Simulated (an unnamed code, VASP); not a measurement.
**One calculation of AlH4, two programs**

The input INCAR:

```
SYSTEM = AlH4
ALGO = Normal
EDIFF = 1E-6
EDIFFG = -0.04
ENCUT = 600
GGA = PE
IBRION = 2
ISIF = 3
ISMEAR = 0
LASPH = .True.
LCHARG = .False.
LREAL = .False.
LWAVE = .False.
NELM = 80
NSW = 90
PREC = Accurate
SIGMA = 0.1
```

The input KPOINTS:

```
k-points
0
Gamma
  6 6 4
  0 0 0
```

File POSCAR:

```
AlH4
1.0
    3.1069801200      0.0000000000      0.0000000000
   -1.5534900600      2.6907237100      0.0000000000
    0.0000000000      0.0000000000      6.7900305000
Al H
1 4
Direct
    0.3333333300      0.6666666700      0.0000000000
    0.6666666700      0.3333333300      0.5000000000
    0.6666666700      0.3333333300      0.2184312800
    0.6666666700      0.3333333300      0.7815687200
    0.6666666700      0.3333333300      0.0000000000
```

Input for the unnamed code:

```yaml
crystal:
  lattice:
    - [3.10698012, 0.0, 0.0]
    - [-1.55349006, 2.69072371, 0.0]
    - [0.0, 0.0, 6.7900305]
  atoms:
    - { symbol: Al, position: [0.33333333, 0.66666667, 0.0] }
    - { symbol: H, position: [0.66666667, 0.33333333, 0.5] }
    - { symbol: H, position: [0.66666667, 0.33333333, 0.21843128] }
    - { symbol: H, position: [0.66666667, 0.33333333, 0.78156872] }
    - { symbol: H, position: [0.66666667, 0.33333333, 0.0] }
basis:
  ecutwfc: 420
kpoints:
  mp_grid: { grid: [6, 6, 4] }
hamiltonian:
  xc: pbe
scf:
  occupations: { method: gaussian, width: 0.1 }
  lower_state_search: "off"
output:
  forces: true
  stress: true
  eigenvalues: true
relax:
  adjacent_minimum: "off"
  f_tol: 0.04
  max_steps: 70
  cell: { stress_tol: 0.4 }
```

Alike in both runs: task relaxation of cell and atoms; functional PBE; k mesh 6 × 6 × 4; occupations gaussian, width 0.1 eV; no spin polarisation.

```csv
,VASP,unnamed code
version,VASP 6.6.1,unnamed code
potentials or method,"VASP PAW PBE potentials, release 64 (Al, H), cutoff 600 eV","scalar-relativistic, plane waves, PAW"
valence electrons in the cell,7,7
```

VASP gave:

```
gap on the k mesh at the Fermi level, each at its own relaxed structure (eV) : none
relaxed volume (Å³/atom)                                                     : 9.01
relaxed length of the cell vector where the two differ most in proportion (Å)              : 3.040
```

Problem. What did the unnamed code give for the same quantities?

Solution. gap on the k mesh at the Fermi level, each at its own relaxed structure (eV): none; relaxed volume (Å³/atom): 9.05; relaxed length of the cell vector where the two differ most in proportion (Å): 3.050.

A gap of «none» marks a metal or a gap that the smearing closes.

The k mesh is coarse, so the values compare programs but aren't converged. Noted on VASP's run: the volume moved by over 15 %.

Cost of the runs:

- unnamed code: 19 s of wall time on 1 thread of an Intel Xeon at 2.7 GHz, started by `dft run input.yaml --threads 1 --pin off --max-ram 2560MiB --backend cpu --events-out ev --progress --plain --runs-dir out`.

Each time is that of a single run on a host shared with other jobs, which can slow it. The unnamed code's time covers its whole relaxation, of 11 steps. The unnamed code was a development build. These times show the scale of the cost.
